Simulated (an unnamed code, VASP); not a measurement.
**One calculation of WSe2, two programs**

File POSCAR:

```
WSe2
1.0
    3.3179375931      0.0000000000      0.0000000000
   -1.6589687966      2.8734182438      0.0000000000
    0.0000000000      0.0000000000     16.6581424200
W Se
1 2
Direct
    0.0000000000      0.0000000000      0.0000000000
    0.3669492481      0.6912752242      0.0997865200
    0.3669492481      0.6912752242      0.9002134800
```

INCAR.step1

```
PREC = Accurate
ENCUT = 520
ISMEAR = 0
SIGMA = 0.05
LREAL = False
LASPH = True
NELM = 100
NBANDS = 20
GGA = PE
ALGO = Normal
EDIFF = 1E-4
LWAVE = True
LCHARG = False
```

INCAR.step2

```
PREC = Accurate
ENCUT = 520
EDIFF = 1E-6
ISMEAR = 0
SIGMA = 0.05
LREAL = False
LASPH = True
NELM = 100
ALGO = Normal
ISIF = 2
LWAVE = False
LCHARG = False
METAGGA = R2SCAN
LMIXTAU = True
NBANDS = 20
ISTART = 1
```

KPOINTS

```
Automatic mesh
0
Gamma
  12 12 2
```

Input for the unnamed code:

```yaml
crystal:
  lattice:
    - [3.3179375931, 0.0, 0.0]
    - [-1.6589687966, 2.8734182438, 0.0]
    - [0.0, 0.0, 16.65814242]
  atoms:
    - { symbol: W, position: [0.0, 0.0, 0.0] }
    - { symbol: Se, position: [0.3669492481, 0.6912752242, 0.09978652] }
    - { symbol: Se, position: [0.3669492481, 0.6912752242, 0.90021348] }
basis:
  ecutwfc: 500
kpoints:
  mp_grid: { grid: [12, 12, 2] }
hamiltonian:
  xc: r2scan
scf:
  occupations: { method: gaussian, width: 0.05 }
output:
  forces: true
  stress: true
  eigenvalues: true
```

Change from the starting cell: all Se atoms moved +0.100 Å, as atom 2 along Cartesian [1 1 0].

Alike in both runs: task single point; functional r2SCAN; k mesh 12 × 12 × 2; occupations gaussian, width 0.05 eV; no spin polarisation.

|  | VASP | unnamed code |
| --- | --- | --- |
| version | VASP 6.6.1 | unnamed code |
| potentials or method | VASP PAW PBE potentials, release 64 (W_sv, Se) | scalar-relativistic, plane waves, PAW |
| plane-wave cutoff (eV) | 520 | 500 |
| valence electrons in the cell | 26 | 46 |

```csv
,VASP,unnamed code,unnamed code less VASP
gap on the k mesh at the Fermi level (eV),1.62,1.62,+0.002
least direct gap on the mesh (eV),1.62,1.62,+0.002
rms of the force components (eV/Å),0.784,0.782,-0.0021
```

VASP's potentials were made for PBE, not for r2SCAN. Atom by atom the forces differ by 0.021 eV/Å (rms over components). VASP's potentials hold 26 valence electrons a cell and the unnamed code's 46, so a difference there can come from the potentials and not from the codes.

Neither program's run includes spin-orbit coupling.

Cost of the runs:

- unnamed code: 45 s of wall time on 1 thread of an Intel Xeon 6975P-C (Granite Rapids), started by `dft run input.yaml --threads 1 --pin off --max-ram 2560MiB --backend cpu --events-out ev --progress --plain --runs-dir out`.

Each run was timed once on a shared host, so it is rough. A run may also have computed things that aren't shown. The unnamed code was a development build.
